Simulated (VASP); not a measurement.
# AlAs (R3m) in VASP: G0W0 quasiparticle levels with PBEsol

Aim: the G0W0 quasiparticle levels of AlAs with PBEsol.

Program: VASP 6.6.1. These are calculated values, not measurements. Logs are shortened: lines on timing, memory, paths and dates and some standing lists are left out, and cuts for length are marked.

### 1 The cell of the first run

The structure is trigonal, space group R3m (No. 160). Conventional cell: a = 4.053 Å, b = 4.053 Å, c = 9.776 Å, α = 90.00°, β = 90.00°, γ = 120.00°. Within 3.2 Å of Al (site symmetry 3m) lie 4 As at 2.46 to 2.47 Å. Within 3.2 Å of As (site symmetry 3m) lie 4 Al at 2.46 to 2.47 Å.

### 2 G0W0 quasiparticle levels, PBEsol

Contents of POSCAR:

```
AlAs
1.0
   -0.0290130590      2.8366589528      2.8366589528
    2.8366589528     -0.0290130590      2.8366589528
    2.8366589528      2.8366589528     -0.0290130590
Al As
1 1
Direct
   -0.0007679317     -0.0007679317     -0.0007679317
    0.2507679317      0.2507679317      0.2507679317
```

Contents of INCAR.step1:

```
SYSTEM = AlAs
PREC = Accurate
ENCUT = 500
EDIFF = 1E-8
ISMEAR = 0
SIGMA = 0.01
LREAL = .FALSE.
LASPH = .TRUE.
NELM = 60
ALGO = Normal
LWAVE = .TRUE.
LCHARG = .FALSE.
GGA = PS
```

Contents of INCAR.step2:

```
SYSTEM = AlAs
PREC = Accurate
ENCUT = 500
EDIFF = 1E-8
ISMEAR = 0
SIGMA = 0.01
LREAL = .FALSE.
LASPH = .TRUE.
NELM = 1
ALGO = Exact
LWAVE = .TRUE.
LCHARG = .FALSE.
GGA = PS
NBANDS = 258
LOPTICS = .TRUE.
ISTART = 1
```

Contents of INCAR.step3:

```
SYSTEM = AlAs
PREC = Accurate
ENCUT = 500
EDIFF = 1E-8
ISMEAR = 0
SIGMA = 0.01
LREAL = .FALSE.
LASPH = .TRUE.
ALGO = EVGW0
LWAVE = .FALSE.
LCHARG = .FALSE.
GGA = PS
NELMGW = 1
NBANDS = 258
ENCUTGW = 180.0
NOMEGA = 48
PRECFOCK = Fast
ISTART = 1
NBANDSGW = 12
```

Contents of KPOINTS:

```
regular mesh
0
G
  6 6 6
  0 0 0
```

Potentials or basis: VASP PAW PBE potentials, release 64 (Al_GW, As_GW).

On the command line:

```bash
cat potpaw_PBE.64/Al_GW/POTCAR potpaw_PBE.64/As_GW/POTCAR > POTCAR
cp INCAR.step1 INCAR
mpirun -np 1 vasp_std > vasp.out
cp INCAR.step2 INCAR
mpirun -np 1 vasp_std > vasp.out
cp INCAR.step3 INCAR
mpirun -np 1 vasp_std > vasp.out
```

OUTCAR:

```text
SYSTEM = AlAs
   PREC = Accurate
   ENCUT = 500
   EDIFF = 1E-8
   ISMEAR = 0
   LREAL = .FALSE.
   LASPH = .TRUE.
   GGA = PS
   NELMGW = 1
   ENCUTGW = 180.0
   PRECFOCK = Fast
   ISTART = 1

 ion  position               nearest neighbor table
   1  0.999  0.999  0.999-   2 2.46   2 2.47   2 2.47   2 2.47
   2  0.251  0.251  0.251-   1 2.46   1 2.47   1 2.47   1 2.47

  LATTYP: Found a trigonal (rhomboedric) cell.
 ALAT       =     4.0117464759
 COS(alpha) =     0.4897464856

  Lattice vectors:

 A1 = (  -0.0290130590,   2.8366589528,   2.8366589528)
 A2 = (   2.8366589528,  -0.0290130590,   2.8366589528)
 A3 = (   2.8366589528,   2.8366589528,  -0.0290130590)

Analysis of symmetry for initial positions (statically):
=====================================================================
 Subroutine PRICEL returns:
 Original cell was already a primitive cell.

 Routine SETGRP: Setting up the symmetry group for a
 trigonal (rhombohedral) supercell.

 Subroutine GETGRP returns: Found  6 space group operations
 (whereof  6 operations were pure point group operations)
 out of a pool of 12 trial point group operations.

The static configuration has the point symmetry C_3v.

Analysis of symmetry for dynamics (positions and initial velocities):
=====================================================================
 Subroutine PRICEL returns:
 Original cell was already a primitive cell.

 Routine SETGRP: Setting up the symmetry group for a
 trigonal (rhombohedral) supercell.

 Subroutine GETGRP returns: Found  6 space group operations
 (whereof  6 operations were pure point group operations)
 out of a pool of 12 trial point group operations.

The dynamic configuration has the point symmetry C_3v.

 Subroutine INISYM returns: Found  6 space group operations
 (whereof  6 operations are pure point group operations),
 and found     1 'primitive' translations

----------------------------------------------------------------------------------------

                                     Primitive cell

  volume of cell :      46.3515

  direct lattice vectors                    reciprocal lattice vectors
    -0.029013059  2.836658953  2.836658953    -0.173582280  0.175376008  0.175376008
     2.836658953 -0.029013059  2.836658953     0.175376008 -0.173582280  0.175376008
     2.836658953  2.836658953 -0.029013059     0.175376008  0.175376008 -0.173582280

  length of vectors
     4.011746476  4.011746476  4.011746476     0.302728090  0.302728090  0.302728090

  position of ions in fractional coordinates (direct lattice)
     0.999232068  0.999232068  0.999232068
     0.250767932  0.250767932  0.250767932

  ion indices of the primitive-cell ions
   primitive index   ion index
                 1           1
                 2           2

----------------------------------------------------------------------------------------

 KPOINTS: regular mesh

Automatic generation of k-mesh.
 Grid dimensions read from file:
 generate k-points for:    6    6    6

 Generating k-lattice:

  Cartesian coordinates                     Fractional coordinates (reciprocal lattice)
    -0.028930380  0.029229335  0.029229335     0.166666667 -0.000000000 -0.000000000
     0.029229335 -0.028930380  0.029229335    -0.000000000  0.166666667 -0.000000000
     0.029229335  0.029229335 -0.028930380    -0.000000000 -0.000000000  0.166666667

  Length of vectors
     0.050454682  0.050454682  0.050454682

  Shift w.r.t. Gamma in fractional coordinates (k-lattice)
     0.000000000  0.000000000  0.000000000

 Subroutine IBZKPT returns following result:
 ===========================================

 Found     32 irreducible k-points:

 Following reciprocal coordinates:
            Coordinates               Weight
  0.000000  0.000000  0.000000      1.000000
  0.166667  0.000000 -0.000000      6.000000
  0.333333  0.000000  0.000000      6.000000
  0.500000 -0.000000 -0.000000      3.000000
  0.166667  0.166667 -0.000000      6.000000
  0.333333  0.166667  0.000000     12.000000
[... 16 lines left out ...]
  0.500000  0.500000  0.166667      6.000000
 -0.333333  0.500000  0.166667     12.000000
 [... further k-points ...]
   k-points           NKPTS =     32   k-points in BZ     NKDIM =    216   number of bands    NBANDS=    258
   number of dos      NEDOS =    301   number of ions     NIONS =      2
   total plane-waves  NPLWV =  27000
   dimension x,y,z NGX =    30 NGY =   30 NGZ =   30
   dimension x,y,z NGXF=    60 NGYF=   60 NGZF=   60
   ions per type =               1   1
   NGX,Y,Z   is equivalent  to a cutoff of  12.43, 12.43, 12.43 a.u.
   NGXF,Y,Z  is equivalent  to a cutoff of  24.86, 24.86, 24.86 a.u.
 SYSTEM =  AlAs
   PREC   = accura    normal or accurate (medium, high low for compatibility)
   ISTART =      1    job   : 0-new  1-cont  2-samecut
   ICHARG =      0    charge: 1-file 2-atom 10-const
   ISPIN  =      1    spin polarized calculation?
   LNONCOLLINEAR =      F non collinear calculations
   LSORBIT =      F    spin-orbit coupling
   LASPH  =      T    aspherical Exc in radial PAW
   ENCUT  =  500.0 eV  36.75 Ry    6.06 a.u.   7.31  7.31  7.31*2*pi/ulx,y,z
   NELM   =     60;   NELMIN=  2; NELMDL=  0     # of ELM steps
   EDIFF  = 0.1E-07   stopping-criterion for ELM
   LREAL  =      F    real-space projection
   EDIFFG = 0.1E-06   stopping-criterion for IOM
   NSW    =      0    number of steps for IOM
   IBRION =     -1    ionic relax: 0-MD 1-quasi-New 2-CG
   NFREE  =      0    steps in history (QN), initial steepest desc. (CG)
   ISIF   =      0    stress and relaxation
   ISYM   =      3    0-nonsym 1-usesym 2-fastsym
   POTIM  = 0.5000    time-step for ionic-motion
   TEBEG  =    0.0;   TEEND  =   0.0 temperature during run
   PSTRESS=    0.0 pullay stress
   NELECT =       8.0000    total number of electrons
   NUPDOWN=      -1.0000    fix difference up-down
   EMIN   =  10.00;   EMAX   =-10.00  energy-range for DOS
   EFERMI =   0.00;   METHOD = LEGACY
   ISMEAR =     0;   SIGMA  =   0.01  broadening in eV -4-tet -1-fermi 0-gaus
   EFERMI_NEDOS =   21; number of points for ismear=-14 and -15
   IALGO  =     38    algorithm
   IMIX   =      4    mixing-type and parameters
     AMIX     =   0.40;   BMIX     =  1.00
     AMIX_MAG =   1.60;   BMIX_MAG =  1.00
  volume/ion in A,a.u.               =      23.18       156.40
  Fermi-wavevector in a.u.,A,eV,Ry     =   0.911487  1.722460 11.303830  0.830808
  Thomas-Fermi vector in A             =   2.035772
   LORBIT       =      0    0 simple, 1 ext, 2 COOP (PROOUT), +10 PAW based schemes
   GGA     = PS    functional components
   LHFCALC =     T    Hartree Fock is set to
   PRECFOCK=fast      Normal, Fast or Accurate (Low or Medium for compatibility)
   ENCUT4O =  -1.0   cutoff for four orbital integrals eV
   NKREDX  =     1    reduce k-point grid by
   NKREDY  =     1    reduce k-point grid by
   NKREDZ  =     1    reduce k-point grid by
   AEXX    =    1.0000 exact exchange contribution
   HFSCREEN=    0.0000 screening length (either q_TF or 0.3 A-1)
   HFSCREENC=   0.0000 screening length for correlation (either q_TF or 0.3 A-1)
   ENCUTFOCK=  -1.0 apply spherical cutoff to Coloumb kernel
   IVDW    =     0    specifies the selected vdW correction
   LEPSILON=     F    determine dielectric tensor
   LRPA    =     F    only Hartree local field effects (RPA)
   LRPAFORCE           =     F    calculate RPA forces
   ENCUTGW             = 180.0    cutoff for response function in eV
   ENCUTGWSOFT         = 144.0    soft cutoff for Coulomb kernel in GW response function in eV
   ENCUTLF             =  -1.0    cutoff for local field effects
   NELMGW              =     1    number of iterations in solving QP/BSE equation
   NELMHF              =     1    number of iterations in the inner HF iteration
   NKREDLFX            =     1    NKREDLFY  =   1   NKREDLFZ  =   1
 non-spin polarized calculation
 Gauss-broadening in eV      SIGMA  =   0.01
  energy-cutoff  :      500.00
  volume of cell :       46.35
 maximum number of plane-waves:      1217
 NGX is ok and might be reduce to    30
  NGX = 16; NGY = 16; NGZ = 16
   NGX = 15   NGY = 15   NGZ = 15
 maximum number of plane-waves:       268

 QP shifts <psi_nk| G(iteration)W_0 |psi_nk>: iteration 1
 for sc-GW calculations column KS-energies equals QP-energies in previous step
 and V_xc(KS)=  KS-energies - (<T + V_ion + V_H > + <T+V_H+V_ion>^1  + <V_x>^1)

 k-point   1 :       0.0000    0.0000    0.0000
  band No.  KS-energies  QP-energies   sigma(KS)   V_xc(KS)     V^pw_x(r,r')   Z            occupation Imag(sigma)

      1      -8.6002      -9.0759     -11.6788     -10.9495     -17.8197       0.6523       2.0000       1.0467
      2       3.1293       2.5120     -12.0718     -11.2628     -12.9595       0.7629       2.0000       0.0116
      3       3.1293       2.5120     -12.0718     -11.2628     -12.9595       0.7629       2.0000       0.0116
      4       3.2512       2.6364     -12.1148     -11.3082     -12.9979       0.7623       2.0000       0.0120
      5       4.9556       5.3722      -9.4809     -10.0214      -5.8459       0.7708       0.0000      -0.1087
      6       7.3348       7.5182      -8.9265      -9.1703      -4.6042       0.7524       0.0000      -0.1099
      7       7.3348       7.5182      -8.9265      -9.1703      -4.6042       0.7524       0.0000      -0.1099
      8       7.5151       7.7006      -8.9527      -9.2000      -4.5766       0.7501       0.0000      -0.1128
      9      11.7572      11.8418      -7.6169      -7.7300      -2.2927       0.7484       0.0000      -0.2839
     10      12.1185      12.2410      -8.9334      -9.0987      -3.6361       0.7415       0.0000      -0.2633
     11      12.1185      12.2410      -8.9334      -9.0987      -3.6361       0.7415       0.0000      -0.2633
     12      14.3935      14.4052      -7.7711      -7.7869      -2.0141       0.7408       0.0000      -0.4975

 k-point   2 :       0.1667    0.0000   -0.0000
  band No.  KS-energies  QP-energies   sigma(KS)   V_xc(KS)     V^pw_x(r,r')   Z            occupation Imag(sigma)
[... 353 lines left out ...]
      1      -6.6680      -7.0868     -12.4822     -11.8709     -17.7902       0.6852       2.0000       0.7332
      2      -1.9692      -2.6011     -10.8798      -9.9695     -13.9614       0.6942       2.0000       0.1950
      3       0.2689      -0.4031     -10.9497     -10.0244     -12.8746       0.7262       2.0000       0.0483
      4       0.5175      -0.1409     -10.8341      -9.9335     -12.5812       0.7311       2.0000       0.0393
      5       6.2344       6.3531      -8.5327      -8.6879      -4.5391       0.7649       0.0000      -0.1067
      6       7.1930       7.3647      -8.9673      -9.1936      -4.7712       0.7584       0.0000      -0.1094
      7      10.1110      10.3030      -8.9777      -9.2402      -3.7226       0.7315       0.0000      -0.2257
      8      10.8612      11.0302      -9.3266      -9.5573      -4.0577       0.7329       0.0000      -0.2380
      9      13.5303      13.6627      -9.5461      -9.7312      -3.3397       0.7153       0.0000      -0.4991
     10      15.2669      15.3774      -9.9003     -10.0511      -3.6585       0.7330       0.0000      -0.5980
     11      15.5162      15.6465      -9.2662      -9.4442      -2.9678       0.7319       0.0000      -0.6488
     12      16.7954      16.9483      -9.4606      -9.6688      -3.1669       0.7347       0.0000      -0.7163

 [... further k-points ...]
```

It took 67 min on 1 thread of Intel Xeon 8259CL, shared host; peak memory 1.7 GiB.

What came out:

```yaml
Quasiparticle_gap: 1.98 eV
Least_direct_quasiparticle_gap: 2.74 eV
Band_gap_of_the_starting_levels_on_the_mesh: 1.26 eV
Least_direct_gap_of_the_starting_levels_on_the_mesh: 1.70 eV
```

Caveat: bands, screening cutoff and mesh are small and nothing is extrapolated, so the quasiparticle values aren't converged.
